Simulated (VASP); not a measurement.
# CoPtO2 (R-3m) in VASP: a series of runs

Runs on CoPtO2. Level: PBE. Tasks: single point.

Everything below comes from runs of VASP 6.6.1. Logs are shortened: lines on timing, memory, paths and dates and some standing lists are left out, and cuts for length are marked.

## (1) The cell of the first run

The structure is trigonal, space group R-3m (No. 166). The conventional cell has a = 2.877 Å, b = 2.877 Å, c = 17.972 Å, α = 90.00°, β = 90.00°, γ = 120.00°. Within 2.6 Å of Co (site symmetry -3m) lie 6 O at 1.93 Å. Pt (site symmetry -3m) has 2 O at 2.02 Å within 2.7 Å. Within 2.6 Å of O (site symmetry 3m) lie 3 Co at 1.93 Å and 1 Pt at 2.02 Å and 3 O at 2.56 Å.

## (2) Single point, PBE (10.74 Å³/atom)

The input, INCAR:

```
SYSTEM = CoPtO2
PREC = Accurate
ENCUT = 600
EDIFF = 1E-6
ISMEAR = 0
SIGMA = 0.05
LREAL = .False.
LASPH = .True.
NELM = 120
ALGO = Normal
ISIF = 2
LWAVE = .False.
LCHARG = .False.
GGA = PE
NBANDS = 24
GGA_COMPAT = .False.
```

The input, KPOINTS:

```
regular mesh
0
Gamma
  14 14 14
  0 0 0
```

The input, POSCAR:

```
CoPtO2
1.0
    1.4386816921      0.8306232622      5.9907053363
   -1.4386816921      0.8306232622      5.9907053363
    0.0000000000     -1.6612465244      5.9907053363
Co Pt O
1 1 2
Direct
    0.5000000000      0.5000000000      0.5000000000
    0.0000000000      0.0000000000      0.0000000000
    0.8874854202      0.8874854202      0.8874854202
    0.1125145798      0.1125145798      0.1125145798
```

Potentials or basis: VASP PAW PBE potentials, release 64 (Co, Pt, O).

Launch:

```console
cat potpaw_PBE.64/Co/POTCAR potpaw_PBE.64/Pt/POTCAR potpaw_PBE.64/O/POTCAR > POTCAR
mpirun -np 1 vasp_std > vasp.out
```

OUTCAR:

```text
SYSTEM = CoPtO2
   PREC = Accurate
   ENCUT = 600
   EDIFF = 1E-6
   ISMEAR = 0
   LREAL = .False.
   LASPH = .True.
   NELM = 120
   ISIF = 2
   GGA = PE

 ion  position               nearest neighbor table
   1  0.500  0.500  0.500-   4 1.93   3 1.93   4 1.93   4 1.93   3 1.93   3 1.93
   2  0.000  0.000  0.000-   3 2.02   4 2.02
   3  0.887  0.887  0.887-   1 1.93   1 1.93   1 1.93   2 2.02
   4  0.113  0.113  0.113-   1 1.93   1 1.93   1 1.93   2 2.02

  LATTYP: Found a trigonal (rhomboedric) cell.
 ALAT       =     6.2167749228
 COS(alpha) =     0.8928902165

  Lattice vectors:

 A1 = (   1.4386816921,   0.8306232622,   5.9907053363)
 A2 = (  -1.4386816921,   0.8306232622,   5.9907053363)
 A3 = (   0.0000000000,  -1.6612465244,   5.9907053363)

Analysis of symmetry for initial positions (statically):
=====================================================================
 Subroutine PRICEL returns:
 Original cell was already a primitive cell.

 Routine SETGRP: Setting up the symmetry group for a
 trigonal (rhombohedral) supercell.

 Subroutine GETGRP returns: Found 12 space group operations
 (whereof 12 operations were pure point group operations)
 out of a pool of 12 trial point group operations.

The static configuration has the point symmetry D_3d.

Analysis of symmetry for dynamics (positions and initial velocities):
=====================================================================
 Subroutine PRICEL returns:
 Original cell was already a primitive cell.

 Routine SETGRP: Setting up the symmetry group for a
 trigonal (rhombohedral) supercell.

 Subroutine GETGRP returns: Found 12 space group operations
 (whereof 12 operations were pure point group operations)
 out of a pool of 12 trial point group operations.

The dynamic configuration has the point symmetry D_3d.

 Subroutine INISYM returns: Found 12 space group operations
 (whereof 12 operations are pure point group operations),
 and found     1 'primitive' translations

----------------------------------------------------------------------------------------

                                     Primitive cell

  volume of cell :      42.9534

  direct lattice vectors                    reciprocal lattice vectors
     1.438681692  0.830623262  5.990705336     0.347540393  0.200652539  0.055641751
    -1.438681692  0.830623262  5.990705336    -0.347540393  0.200652539  0.055641751
     0.000000000 -1.661246524  5.990705336     0.000000000 -0.401305078  0.055641751

  length of vectors
     6.216774923  6.216774923  6.216774923     0.405144135  0.405144135  0.405144135

  position of ions in fractional coordinates (direct lattice)
     0.500000000  0.500000000  0.500000000
     0.000000000  0.000000000  0.000000000
     0.887485420  0.887485420  0.887485420
     0.112514580  0.112514580  0.112514580

  ion indices of the primitive-cell ions
   primitive index   ion index
                 1           1
                 2           2
                 3           3
                 4           4

----------------------------------------------------------------------------------------

 KPOINTS: regular mesh

Automatic generation of k-mesh.
 Grid dimensions read from file:
 generate k-points for:   14   14   14

 Generating k-lattice:

  Cartesian coordinates                     Fractional coordinates (reciprocal lattice)
     0.024824314  0.014332324  0.003974411     0.071428571  0.000000000 -0.000000000
    -0.024824314  0.014332324  0.003974411     0.000000000  0.071428571 -0.000000000
     0.000000000 -0.028664648  0.003974411    -0.000000000 -0.000000000  0.071428571

  Length of vectors
     0.028938867  0.028938867  0.028938867

  Shift w.r.t. Gamma in fractional coordinates (k-lattice)
     0.000000000  0.000000000  0.000000000

 Subroutine IBZKPT returns following result:
 ===========================================

 Found    288 irreducible k-points:

 Following reciprocal coordinates:
            Coordinates               Weight
  0.000000  0.000000  0.000000      1.000000
  0.071429  0.000000  0.000000      6.000000
  0.142857  0.000000  0.000000      6.000000
  0.214286 -0.000000  0.000000      6.000000
  0.285714 -0.000000  0.000000      6.000000
  0.357143 -0.000000  0.000000      6.000000
[... 16 lines left out ...]
  0.214286  0.142857  0.000000     12.000000
  0.285714  0.142857  0.000000     12.000000
 [... further k-points ...]
   k-points           NKPTS =    288   k-points in BZ     NKDIM =    288   number of bands    NBANDS=     24
   number of dos      NEDOS =    301   number of ions     NIONS =      4
   total plane-waves  NPLWV = 125000
   dimension x,y,z NGX =    50 NGY =   50 NGZ =   50
   dimension x,y,z NGXF=   100 NGYF=  100 NGZF=  100
   ions per type =               1   1   2
   NGX,Y,Z   is equivalent  to a cutoff of  13.37, 13.37, 13.37 a.u.
   NGXF,Y,Z  is equivalent  to a cutoff of  26.74, 26.74, 26.74 a.u.
 SYSTEM =  CoPtO2
   PREC   = accura    normal or accurate (medium, high low for compatibility)
   ISTART =      0    job   : 0-new  1-cont  2-samecut
   ICHARG =      2    charge: 1-file 2-atom 10-const
   ISPIN  =      1    spin polarized calculation?
   LNONCOLLINEAR =      F non collinear calculations
   LSORBIT =      F    spin-orbit coupling
   LASPH  =      T    aspherical Exc in radial PAW
   ENCUT  =  600.0 eV  44.10 Ry    6.64 a.u.  12.42 12.42 12.42*2*pi/ulx,y,z
   NELM   =    120;   NELMIN=  2; NELMDL= -5     # of ELM steps
   EDIFF  = 0.1E-05   stopping-criterion for ELM
   LREAL  =      F    real-space projection
   EDIFFG = 0.1E-04   stopping-criterion for IOM
   NSW    =      0    number of steps for IOM
   IBRION =     -1    ionic relax: 0-MD 1-quasi-New 2-CG
   NFREE  =      0    steps in history (QN), initial steepest desc. (CG)
   ISIF   =      2    stress and relaxation
   ISYM   =      2    0-nonsym 1-usesym 2-fastsym
   POTIM  = 0.5000    time-step for ionic-motion
   TEBEG  =    0.0;   TEEND  =   0.0 temperature during run
   PSTRESS=    0.0 pullay stress
   NELECT =      31.0000    total number of electrons
   NUPDOWN=      -1.0000    fix difference up-down
   EMIN   =  10.00;   EMAX   =-10.00  energy-range for DOS
   EFERMI =   0.00;   METHOD = LEGACY
   ISMEAR =     0;   SIGMA  =   0.05  broadening in eV -4-tet -1-fermi 0-gaus
   EFERMI_NEDOS =   21; number of points for ismear=-14 and -15
   IALGO  =     38    algorithm
   IMIX   =      4    mixing-type and parameters
     AMIX     =   0.40;   BMIX     =  1.00
     AMIX_MAG =   1.60;   BMIX_MAG =  1.00
  volume/ion in A,a.u.               =      10.74        72.47
  Fermi-wavevector in a.u.,A,eV,Ry     =   1.468462  2.774991 29.339341  2.156381
  Thomas-Fermi vector in A             =   2.583957
   LORBIT       =      0    0 simple, 1 ext, 2 COOP (PROOUT), +10 PAW based schemes
   GGA     = PE    functional components
   LHFCALC =     F    Hartree Fock is set to
   AEXX    =    0.0000 exact exchange contribution
   IVDW    =     0    specifies the selected vdW correction
   LEPSILON=     F    determine dielectric tensor
   LRPA    =     F    only Hartree local field effects (RPA)
 non-spin polarized calculation
 Gauss-broadening in eV      SIGMA  =   0.05
  energy-cutoff  :      600.00
  volume of cell :       42.95
 maximum number of plane-waves:      1449
 NGX is ok and might be reduce to    50
   NGX = 25   NGY = 25   NGZ = 25

 number of electron      31.0000002 magnetization

 Free energy of the ion-electron system (eV)
  ---------------------------------------------------
  ext. energy  EPLUGINS =         0.00000000
  ---------------------------------------------------
  free energy    TOTEN  =       -26.44818157 eV

  energy without entropy =      -26.44690058  energy(sigma->0) =      -26.44754107

 E-fermi :   8.1232     XC(G=0): -12.4125

 val. band max:        8.1200133182   @ k =  -0.2143  -0.2857   0.1429
 cond. band min:       8.1362706073   @ k =  -0.4286  -0.4286   0.0714
 fundamental gap:      0.0162572891
 Fermi energy:         8.1232358863

 k-point     1 :       0.0000    0.0000    0.0000
  band No.  band energies     occupation
      1     -13.1435      2.00000
      2     -11.3568      2.00000
      3      -1.1767      2.00000
      4       1.3507      2.00000
      5       1.8134      2.00000
      6       1.8134      2.00000
[... 16 lines left out ...]
     23      23.6028      0.00000
     24      25.0496      0.00000

 k-point     2 :       0.0714    0.0000    0.0000
  band No.  band energies     occupation
      1     -13.0891      2.00000
      2     -11.3526      2.00000
      3      -1.1044      2.00000
      4       1.4865      2.00000
      5       1.6484      2.00000
      6       1.8402      2.00000
[... 16 lines left out ...]
     23      23.6924      0.00000
     24      24.4189      0.00000

 k-point     3 :       0.1429    0.0000    0.0000
  band No.  band energies     occupation
      1     -12.9326      2.00000
      2     -11.3420      2.00000
      3      -0.9033      2.00000
      4       1.2997      2.00000
      5       1.8516      2.00000
      6       1.9160      2.00000
[... 16 lines left out ...]
     23      23.1812      0.00000
     24      23.4940      0.00000

 k-point     4 :       0.2143   -0.0000    0.0000
  band No.  band energies     occupation
      1     -12.6937      2.00000
      2     -11.3312      2.00000
      3      -0.6160      2.00000
      4       0.9521      2.00000
      5       2.0280      2.00000
      6       2.1720      2.00000
[... 16 lines left out ...]
     23      22.0239      0.00000
     24      22.1749      0.00000

 k-point     5 :       0.2857   -0.0000    0.0000
  band No.  band energies     occupation
      1     -12.4049      2.00000
      2     -11.3301      2.00000
      3      -0.3061      2.00000
      4       0.6714      2.00000
      5       1.9056      2.00000
      6       2.1583      2.00000
[... 16 lines left out ...]
     23      21.2755      0.00000
     24      22.4299      0.00000

 k-point     6 :       0.3571   -0.0000    0.0000
  band No.  band energies     occupation
      1     -12.1099      2.00000
      2     -11.3505      2.00000
      3      -0.0567      2.00000
      4       0.4338      2.00000
      5       1.5411      2.00000
      6       2.2881      2.00000
[... 16 lines left out ...]
     23      20.9308      0.00000
     24      22.6014      0.00000
[... 379 lines left out ...]
 k-point    21 :      -0.0714    0.0714    0.0000
  band No.  band energies     occupation
      1     -12.9868      2.00000
      2     -11.3400      2.00000
      3      -0.9832      2.00000
      4       1.4053      2.00000
      5       1.7369      2.00000
      6       1.8841      2.00000
[... 16 lines left out ...]
     23      23.5220      0.00000
     24      23.6745      0.00000

 k-point    22 :       0.1429    0.1429    0.0000
  band No.  band energies     occupation
      1     -12.9216      2.00000
      2     -11.3597      2.00000
      3      -0.8527      2.00000
      4       1.3002      2.00000
      5       1.8715      2.00000
      6       1.9111      2.00000
[... 16 lines left out ...]
     23      23.1219      0.00000
     24      23.4952      0.00000

 k-point    23 :       0.2143    0.1429    0.0000
  band No.  band energies     occupation
      1     -12.7701      2.00000
      2     -11.3587      2.00000
      3      -0.6582      2.00000
      4       1.0944      2.00000
      5       1.9439      2.00000
      6       2.1558      2.00000
[... 16 lines left out ...]
     23      22.4100      0.00000
     24      22.9140      0.00000

 k-point    24 :       0.2857    0.1429    0.0000
  band No.  band energies     occupation
      1     -12.5427      2.00000
      2     -11.3563      2.00000
      3      -0.3989      2.00000
      4       0.8999      2.00000
      5       1.9176      2.00000
      6       2.2782      2.00000
[... 16 lines left out ...]
     23      21.6883      0.00000
     24      22.1794      0.00000

 [... further k-points ...]

------------------------ aborting loop because EDIFF is reached ----------------------------------------

  FORCE on cell =-STRESS in cart. coord.  units (eV):
  Direction    XX          YY          ZZ          XY          YZ          ZX
  --------------------------------------------------------------------------------------
  -------------------------------------------------------------------------------------
  Total       -1.2029412     -1.2029412     -1.1222836      0.0000000     -0.0000000      0.0000000
  in kB      -44.8700934    -44.8700934    -41.8615397      0.0000000     -0.0000000      0.0000000
  external PRESSURE =     -43.8672422 kB  Pullay stress =       0.0000000 kB

 VOLUME and BASIS-vectors are now :
 -----------------------------------------------------------------------------
  energy-cutoff  :      600.00
  volume of cell :       42.95
      direct lattice vectors                 reciprocal lattice vectors
     1.438681692  0.830623262  5.990705336     0.347540393  0.200652539  0.055641751
    -1.438681692  0.830623262  5.990705336    -0.347540393  0.200652539  0.055641751
     0.000000000 -1.661246524  5.990705336     0.000000000 -0.401305078  0.055641751

 POSITION                                       TOTAL-FORCE (eV/Angst)
 -----------------------------------------------------------------------------------
      0.00000      0.00000      8.98606         0.000000     -0.000000      0.000000
      0.00000      0.00000      0.00000        -0.000000     -0.000000     -0.000000
      0.00000      0.00000     15.94999         0.000000      0.000000      0.017990
      0.00000      0.00000      2.02213         0.000000      0.000000     -0.017990
 -----------------------------------------------------------------------------------
    total drift:                               -0.000000      0.000000     -0.000000

  FREE ENERGIE OF THE ION-ELECTRON SYSTEM (eV)
  ---------------------------------------------------
  free  energy   TOTEN  =       -26.4481815663 eV

  energy  without entropy=      -26.4469005804  energy(sigma->0) =      -26.44754107
```

Run time: 36 min. Hardware: 1 thread of Intel Xeon 8259CL, shared host; peak memory 0.64 GiB.

What came out:

- Free energy: -26.4482 eV
- Pressure: -4.4 GPa
- Largest force: 0.018 eV/Å
- Band gap on the k mesh: zero (an odd number of electrons rules out a gap without spin polarisation)

Forces in eV/Å, atoms in the order of the input:
```
Co   0.000  0.000  0.000
Pt   0.000  0.000  0.000
O    0.000  0.000  0.018
O    0.000  0.000 -0.018
```

Caveat: the cell stands under tension; spin-orbit coupling is left out, which moves the levels of the heavy elements; an odd number of electrons without spin polarisation forces a metal; a magnetic or distorted state may lie lower; the run has no spin polarisation; semilocal functionals often make such compounds metallic where correlation or magnetic order opens a gap, which also shifts bond lengths. With open d or f shells a metallic result of PBE can be an artefact of self-interaction; +U or a hybrid may open a gap.

[end of part 1 of 2]
